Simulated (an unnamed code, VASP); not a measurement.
One calculation of BiN, two programs

```
CELL_PARAMETERS angstrom
3.18270 0.00000 0.00000
0.00000 3.18270 0.00000
0.00000 0.00000 3.18270
ATOMIC_POSITIONS crystal
Bi 0.00000 0.00000 0.00000
N 0.50000 0.50000 0.50000
```

Change from the starting cell: species swapped into the LaAg type (Pm-3m, No. 221).

Alike in both runs: functional PBE; k mesh 4 × 4 × 4; occupations gaussian, width 0.15 eV; no spin polarisation.

The unnamed code relaxed the structure, and its values are those at the end. VASP's run is a single point on that final structure, the one shown.

|  | VASP | unnamed code |
| --- | --- | --- |
| version | VASP 6.6.1 | unnamed code |
| potentials or method | VASP PAW PBE potentials, release 64 (Bi_d, N), cutoff 600 eV | scalar-relativistic, plane waves, PAW |
| valence electrons in the cell | 20 | 20 |

```csv
,VASP,unnamed code,unnamed code less VASP
gap on the k mesh at the Fermi level (eV),none,none,-
pressure (GPa),0.2,0.2,+0.01
```

A gap of «none» marks a metal or a gap that the smearing closes. The functional is the same, so the differences come from potentials, cutoffs and numerics.

The k mesh is coarse, so the values compare programs but aren't converged. Neither program's run includes spin-orbit coupling.

Cost of the runs:

- unnamed code: 3.3 s of wall time on 1 thread of an Arm Neoverse V1, started by `dft run input.yaml --threads 1 --pin off --max-ram 2560MiB --backend cpu --events-out ev --progress --plain --runs-dir out`.

Each time is that of a single run on a shared host, so it is rough. The unnamed code's time covers its whole relaxation, of 5 steps. The unnamed code was a development build. These times show the scale of the cost.
